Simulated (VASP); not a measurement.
# B16P16F (a cell with a defect) in VASP: single point with PBE

Aim: the single point of B16P16F (a cell with a defect) with PBE.

Program: VASP 6.6.1. These are calculated values, not measurements. Logs are shortened: lines on timing, memory, paths and dates and some standing lists are left out, and cuts for length are marked.

## Step 1: The cell of the first run

The cell holds a defect, 33 atoms: a = 7.878 Å, b = 7.878 Å, c = 7.878 Å, α = 109.47°, β = 109.47°, γ = 109.47°.

## Step 2: Single point, PBE

INCAR

```
PREC = Accurate
ENCUT = 520
EDIFF = 1E-6
ISMEAR = -1
SIGMA = 0.01
LREAL = Auto
LASPH = T
NELM = 120
ALGO = Normal
ISIF = 2
LWAVE = F
LCHARG = F
GGA = PE
NBANDS = 90
NELECT = 136.0
GGA_COMPAT = F
```

KPOINTS

```
Automatic mesh
0
Gamma
  1 1 1
  0.25 0.25 0.25
```

POSCAR

```
B16P16F
1.0
   -4.5480984000      4.5480984000     -4.5480984000
    4.5480984000      4.5480984000      4.5480984000
    4.5480984000     -4.5480984000     -4.5480984000
B P F
16 16 1
Direct
    0.0003670765      0.0012681124     -0.0006297137
   -0.0111089285      0.2443207913      0.7366295109
   -0.0013563911      0.5004043008      0.4985134007
    0.0101536941      0.7549338642      0.2472218939
    0.2516069133      0.0013118670      0.7482026994
    0.2483080621      0.2492071192      0.4952753441
    0.2310397462      0.4906913404      0.2473211661
    0.2461960805      0.7462104382     -0.0059496294
    0.4995143685     -0.0005017482      0.5007179484
    0.4995083220      0.2505916539      0.2473291915
    0.4995130492      0.4909758549     -0.0207491113
    0.4994860050      0.7549691537      0.7582088593
    0.7528376035     -0.0004673382      0.2473717367
    0.7473980774      0.2492093179     -0.0038997617
    0.7507070427      0.5004027617      0.7464764834
    0.7680011936      0.7591414469      0.5158162365
    0.0064948023      0.0052791294      0.7542706200
   -0.0021837698      0.2491185107      0.4943154924
   -0.0074954403      0.4982776978      0.2472793904
    0.0012154530      0.7508054355     -0.0040027718
    0.2524694716      0.0020971402      0.4986075059
    0.2464456354      0.2492889116      0.2473291915
    0.2310369978      0.4855089547     -0.0210926615
    0.2481871325      0.7508026871      0.7490543740
    0.4995171169     -0.0034167027      0.2474028486
    0.4995018358      0.2493041927     -0.0057181041
    0.4995034848      0.4982822052      0.7404856280
    0.4994887534      0.7540271116      0.5161246072
    0.7508178583      0.0021186877      0.0003585015
    0.7465508002      0.2491417072      0.7456526226
    0.7525666111      0.5023522578      0.5003934172
    0.7680376924      0.7540001773      0.2473554662
    0.4996018776      0.6298420236      0.2481199615
```

Potentials or basis: VASP PAW PBE potentials, release 64 (B, P, F).

Command:

```console
> cat potpaw_PBE.64/B/POTCAR potpaw_PBE.64/P/POTCAR potpaw_PBE.64/F/POTCAR > POTCAR
> mpirun -np 1 vasp_std > vasp.out
```

OUTCAR:

```text
PREC = Accurate
   ENCUT = 520
   EDIFF = 1E-6
   ISMEAR = -1
   LREAL = Auto
   LASPH = T
   NELM = 120
   ISIF = 2
   GGA = PE
   NELECT = 136.0

 ion  position               nearest neighbor table
   1  0.000  0.001  0.999-  22 1.95  17 1.96  20 1.97  29 1.97
   2  0.989  0.244  0.737-  23 1.91  18 1.95  30 1.95  17 1.98
   3  0.999  0.500  0.499-  31 1.95  19 1.96  18 1.97  24 1.97
   4  0.010  0.755  0.247-  32 1.91  20 1.95  21 1.95  19 1.98
   5  0.252  0.001  0.748-  26 1.95  17 1.96  24 1.97  21 1.97
   6  0.248  0.249  0.495-  22 1.95  27 1.96  21 1.97  18 1.97
   7  0.231  0.491  0.247-  19 1.90  22 1.95  33 2.03  23 2.10  28 2.10
   8  0.246  0.746  0.994-  20 1.95  24 1.95  23 1.98  25 1.99
   9  0.500  0.999  0.501-  30 1.95  21 1.95  28 1.98  25 1.99
  10  0.500  0.251  0.247-  26 1.99  31 1.99  22 1.99  25 2.00
  11  0.500  0.491  0.979-  27 1.90  26 1.95  33 2.03  23 2.10  32 2.10
  12  0.499  0.755  0.758-  28 1.90  24 1.95  29 1.95  27 1.98
  13  0.753  1.000  0.247-  18 1.95  29 1.95  32 1.98  25 1.99
  14  0.747  0.249  0.996-  26 1.95  19 1.96  29 1.97  30 1.97
  15  0.751  0.500  0.746-  31 1.95  27 1.96  30 1.97  20 1.97
  16  0.768  0.759  0.516-  17 1.90  31 1.95  33 2.03  32 2.10  28 2.10
  17  0.006  0.005  0.754-  16 1.90   5 1.96   1 1.96   2 1.98
  18  0.998  0.249  0.494-   2 1.95  13 1.95   3 1.97   6 1.97
  19  0.993  0.498  0.247-   7 1.90  14 1.96   3 1.96   4 1.98
  20  0.001  0.751  0.996-   4 1.95   8 1.95   1 1.97  15 1.97
  21  0.252  0.002  0.499-   4 1.95   9 1.95   6 1.97   5 1.97
  22  0.246  0.249  0.247-   7 1.95   6 1.95   1 1.95  10 1.99
  23  0.231  0.486  0.979-   2 1.91   8 1.98  33 2.02  11 2.10   7 2.10
  24  0.248  0.751  0.749-  12 1.95   8 1.95   5 1.97   3 1.97
  25  0.500  0.997  0.247-   9 1.99  13 1.99   8 1.99  10 2.00
  26  0.500  0.249  0.994-  11 1.95  14 1.95   5 1.95  10 1.99
  27  0.500  0.498  0.740-  11 1.90   6 1.96  15 1.96  12 1.98
  28  0.499  0.754  0.516-  12 1.90   9 1.98  33 2.01   7 2.10  16 2.10
  29  0.751  0.002  0.000-  12 1.95  13 1.95  14 1.97   1 1.97
  30  0.747  0.249  0.746-   2 1.95   9 1.95  15 1.97  14 1.97
  31  0.753  0.502  0.500-  16 1.95  15 1.95   3 1.95  10 1.99
  32  0.768  0.754  0.247-   4 1.91  13 1.98  33 2.02  11 2.10  16 2.10
  33  0.500  0.630  0.248-  28 2.01  32 2.02  23 2.02  16 2.03   7 2.03  11 2.03

  LATTYP: Found a body centered cubic cell.
 ALAT       =     9.0961968000

  Lattice vectors:

 A1 = (  -4.5480984000,   4.5480984000,  -4.5480984000)
 A2 = (   4.5480984000,   4.5480984000,   4.5480984000)
 A3 = (   4.5480984000,  -4.5480984000,  -4.5480984000)

Analysis of symmetry for initial positions (statically):
=====================================================================
 Subroutine PRICEL returns:
 Original cell was already a primitive cell.

 Routine SETGRP: Setting up the symmetry group for a
 body centered cubic supercell.

 Subroutine GETGRP returns: Found  1 space group operations
 (whereof  1 operations were pure point group operations)
 out of a pool of 48 trial point group operations.

The static configuration has the point symmetry C_1 .

Analysis of symmetry for dynamics (positions and initial velocities):
=====================================================================
 Subroutine PRICEL returns:
 Original cell was already a primitive cell.

 Routine SETGRP: Setting up the symmetry group for a
 body centered cubic supercell.

 Subroutine GETGRP returns: Found  1 space group operations
 (whereof  1 operations were pure point group operations)
 out of a pool of 48 trial point group operations.

The dynamic configuration has the point symmetry C_1 .

 Subroutine INISYM returns: Found  1 space group operations
 (whereof  1 operations are pure point group operations),
 and found     1 'primitive' translations

----------------------------------------------------------------------------------------

                                     Primitive cell

  volume of cell :     376.3133

  direct lattice vectors                    reciprocal lattice vectors
    -4.548098400  4.548098400 -4.548098400     0.000000000  0.109936056 -0.109936056
     4.548098400  4.548098400  4.548098400     0.109936056  0.109936056  0.000000000
     4.548098400 -4.548098400 -4.548098400     0.109936056  0.000000000 -0.109936056

  length of vectors
     7.877537507  7.877537507  7.877537507     0.155473061  0.155473061  0.155473061

  position of ions in fractional coordinates (direct lattice)
     0.000367076  0.001268112  0.999370286
     0.988891071  0.244320791  0.736629511
     0.998643609  0.500404301  0.498513401
     0.010153694  0.754933864  0.247221894
     0.251606913  0.001311867  0.748202699
     0.248308062  0.249207119  0.495275344
[... 25 lines left out ...]
     0.768037692  0.754000177  0.247355466
     0.499601878  0.629842024  0.248119962

  ion indices of the primitive-cell ions
   primitive index   ion index
                 1           1
                 2           2
                 3           3
                 4           4
                 5           5
                 6           6
[... 25 lines left out ...]
                32          32
                33          33

----------------------------------------------------------------------------------------

 KPOINTS: Automatic mesh

Automatic generation of k-mesh.
 Grid dimensions read from file:
 generate k-points for:    1    1    1

 Generating k-lattice:

  Cartesian coordinates                     Fractional coordinates (reciprocal lattice)
     0.000000000  0.109936056 -0.109936056     1.000000000  0.000000000  0.000000000
     0.109936056  0.109936056  0.000000000     0.000000000  1.000000000  0.000000000
     0.109936056  0.000000000 -0.109936056     0.000000000  0.000000000  1.000000000

  Length of vectors
     0.155473061  0.155473061  0.155473061

  Shift w.r.t. Gamma in fractional coordinates (k-lattice)
     0.250000000  0.250000000  0.250000000

 Subroutine IBZKPT returns following result:
 ===========================================

 Found      1 irreducible k-points:

 Following reciprocal coordinates:
            Coordinates               Weight
  0.250000  0.250000  0.250000      2.000000
   k-points           NKPTS =      1   k-points in BZ     NKDIM =      1   number of bands    NBANDS=     90
   number of dos      NEDOS =    301   number of ions     NIONS =     33
   total plane-waves  NPLWV = 216000
   dimension x,y,z NGX =    60 NGY =   60 NGZ =   60
   dimension x,y,z NGXF=   120 NGYF=  120 NGZF=  120
   ions per type =              16  16   1
   NGX,Y,Z   is equivalent  to a cutoff of  12.66, 12.66, 12.66 a.u.
   NGXF,Y,Z  is equivalent  to a cutoff of  25.32, 25.32, 25.32 a.u.
 SYSTEM =  unknown system
   PREC   = accura    normal or accurate (medium, high low for compatibility)
   ISTART =      0    job   : 0-new  1-cont  2-samecut
   ICHARG =      2    charge: 1-file 2-atom 10-const
   ISPIN  =      1    spin polarized calculation?
   LNONCOLLINEAR =      F non collinear calculations
   LSORBIT =      F    spin-orbit coupling
   LASPH  =      T    aspherical Exc in radial PAW
   ENCUT  =  520.0 eV  38.22 Ry    6.18 a.u.  14.65 14.65 14.65*2*pi/ulx,y,z
   NELM   =    120;   NELMIN=  2; NELMDL= -5     # of ELM steps
   EDIFF  = 0.1E-05   stopping-criterion for ELM
   LREAL  =      T    real-space projection
   EDIFFG = 0.1E-04   stopping-criterion for IOM
   NSW    =      0    number of steps for IOM
   IBRION =     -1    ionic relax: 0-MD 1-quasi-New 2-CG
   NFREE  =      0    steps in history (QN), initial steepest desc. (CG)
   ISIF   =      2    stress and relaxation
   ISYM   =      2    0-nonsym 1-usesym 2-fastsym
   POTIM  = 0.5000    time-step for ionic-motion
   TEBEG  =    0.0;   TEEND  =   0.0 temperature during run
   PSTRESS=    0.0 pullay stress
   NELECT =     136.0000    total number of electrons
   NUPDOWN=      -1.0000    fix difference up-down
   EMIN   =  10.00;   EMAX   =-10.00  energy-range for DOS
   EFERMI =   0.00;   METHOD = LEGACY
   ISMEAR =    -1;   SIGMA  =   0.01  broadening in eV -4-tet -1-fermi 0-gaus
   EFERMI_NEDOS =   21; number of points for ismear=-14 and -15
   IALGO  =     38    algorithm
   IMIX   =      4    mixing-type and parameters
     AMIX     =   0.40;   BMIX     =  1.00
     AMIX_MAG =   1.60;   BMIX_MAG =  1.00
  volume/ion in A,a.u.               =      11.40        76.95
  Fermi-wavevector in a.u.,A,eV,Ry     =   1.166106  2.203620 18.501239  1.359803
  Thomas-Fermi vector in A             =   2.302623
   LORBIT       =      0    0 simple, 1 ext, 2 COOP (PROOUT), +10 PAW based schemes
   GGA     = PE    functional components
   LHFCALC =     F    Hartree Fock is set to
   AEXX    =    0.0000 exact exchange contribution
   IVDW    =     0    specifies the selected vdW correction
   LEPSILON=     F    determine dielectric tensor
   LRPA    =     F    only Hartree local field effects (RPA)
 non-spin polarized calculation
  energy-cutoff  :      520.00
  volume of cell :      376.31
 maximum number of plane-waves:     10168
 NGX is ok and might be reduce to    60
   NGX = 29   NGY = 29   NGZ = 29

 number of electron     136.0000000 magnetization

 Free energy of the ion-electron system (eV)
  ---------------------------------------------------
  ext. energy  EPLUGINS =         0.00000000
  ---------------------------------------------------
  free energy    TOTEN  =      -195.58327549 eV

  energy without entropy =     -195.58327549  energy(sigma->0) =     -195.58327549

 E-fermi :   7.5969     XC(G=0): -11.0074

 val. band max:        7.3113560796   @ k =   0.2500   0.2500   0.2500
 cond. band min:       9.7706703688   @ k =   0.2500   0.2500   0.2500
 fundamental gap:      2.4593142892
 Fermi energy:         7.5968784209

 k-point     1 :       0.2500    0.2500    0.2500
  band No.  band energies     occupation
      1     -17.8525      2.00000
      2      -6.9582      2.00000
      3      -6.9581      2.00000
      4      -6.9285      2.00000
      5      -6.3425      2.00000
      6      -4.6317      2.00000
[... 72 lines left out ...]
     79      10.6239      0.00000
     80      10.9424      0.00000
 [bands above 80 left out]

------------------------ aborting loop because EDIFF is reached ----------------------------------------

  FORCE on cell =-STRESS in cart. coord.  units (eV):
  Direction    XX          YY          ZZ          XY          YZ          ZX
  --------------------------------------------------------------------------------------
  -------------------------------------------------------------------------------------
  Total       23.5442629     23.5111964     23.5066333     -7.0466827     -7.0158932     -7.0387938
  in kB      100.2411712    100.1003886    100.0809612    -30.0016921    -29.8706042    -29.9681049
  external PRESSURE =     100.1408403 kB  Pullay stress =       0.0000000 kB

 VOLUME and BASIS-vectors are now :
 -----------------------------------------------------------------------------
  energy-cutoff  :      520.00
  volume of cell :      376.31
      direct lattice vectors                 reciprocal lattice vectors
    -4.548098400  4.548098400 -4.548098400     0.000000000  0.109936056 -0.109936056
     4.548098400  4.548098400  4.548098400     0.109936056  0.109936056  0.000000000
     4.548098400 -4.548098400 -4.548098400     0.109936056  0.000000000 -0.109936056

 POSITION                                       TOTAL-FORCE (eV/Angst)
 -----------------------------------------------------------------------------------
      4.54933     -4.53780     -4.54114        -0.015167     -0.000618     -0.017246
     -0.03612      2.25851     -6.73664        -0.025264     -0.032102     -0.001586
      0.00125      4.55053     -4.53333        -0.014330     -0.016233     -0.000162
      4.51172      2.35530      2.26294        -0.024100     -0.002546     -0.032647
      2.26453     -2.25260     -4.54127         0.002378     -0.020567     -0.014759
      2.25665      0.01019     -2.24847        -0.013328      0.001487     -0.018425
[... 25 lines left out ...]
      1.06115      5.79738     -1.18884        -0.043749     -0.006793     -0.045690
      1.72082      4.00835     -0.53613         0.456897      0.491382      0.495288
 -----------------------------------------------------------------------------------
    total drift:                               -0.009558      0.014050      0.013350

  FREE ENERGIE OF THE ION-ELECTRON SYSTEM (eV)
  ---------------------------------------------------
  free  energy   TOTEN  =      -195.5832754936 eV

  energy  without entropy=     -195.5832754936  energy(sigma->0) =     -195.58327549
```

It took 75 s on 1 thread of Intel Xeon (Emerald Rapids), shared host; peak memory 0.47 GiB.

What came out:

```
Free energy   : -195.5833 eV
Largest force : 0.834 eV/Å
```

Forces on the atoms (eV/Å):
```
B   -0.015 -0.001 -0.017
B   -0.025 -0.032 -0.002
B   -0.014 -0.016  0.000
B   -0.024 -0.003 -0.033
B    0.002 -0.021 -0.015
B   -0.013  0.001 -0.018
B   -0.025 -0.043 -0.034
B   -0.016 -0.017 -0.003
B   -0.001 -0.015 -0.016
B    0.024  0.021  0.020
B   -0.056 -0.030 -0.030
B   -0.002 -0.028 -0.028
B   -0.016 -0.002 -0.017
B    0.002 -0.015 -0.021
B   -0.013 -0.018  0.001
B   -0.024 -0.031 -0.040
P   -0.026 -0.025 -0.019
P   -0.018 -0.011 -0.013
P   -0.027 -0.016 -0.026
P   -0.018 -0.012 -0.010
P   -0.015 -0.010 -0.020
P   -0.009  0.009 -0.006
P   -0.046 -0.043 -0.003
P   -0.010 -0.019 -0.011
P    0.005  0.011  0.012
P    0.018 -0.008 -0.008
P   -0.009 -0.027 -0.027
P   -0.008 -0.043 -0.044
P   -0.009 -0.012 -0.019
P   -0.015 -0.020 -0.012
P   -0.009 -0.010  0.008
P   -0.044 -0.007 -0.046
F    0.457  0.491  0.495
```

Levels at points of the mesh, in eV from the Fermi level:
| k point | band 64 | band 65 | band 66 | band 67 | band 68 | band 69 | band 70 | band 71 | band 72 | band 73 |
| --- | --- | --- | --- | --- | --- | --- | --- | --- | --- | --- |
| (0.25, 0.25, 0.25) | -1.18 | -1.18 | -1.08 | -0.29 | -0.29 | 2.17 | 2.17 | 2.24 | 2.34 | 2.34 |

Caveat: the k points lie up to 0.98 Å⁻¹ apart, too coarse for converged energies, forces and pressures; the cell carries a net charge on a neutralising background, which shifts energy and pressure; the cell is charged against a uniform background, so pressure and absolute levels hang on convention.
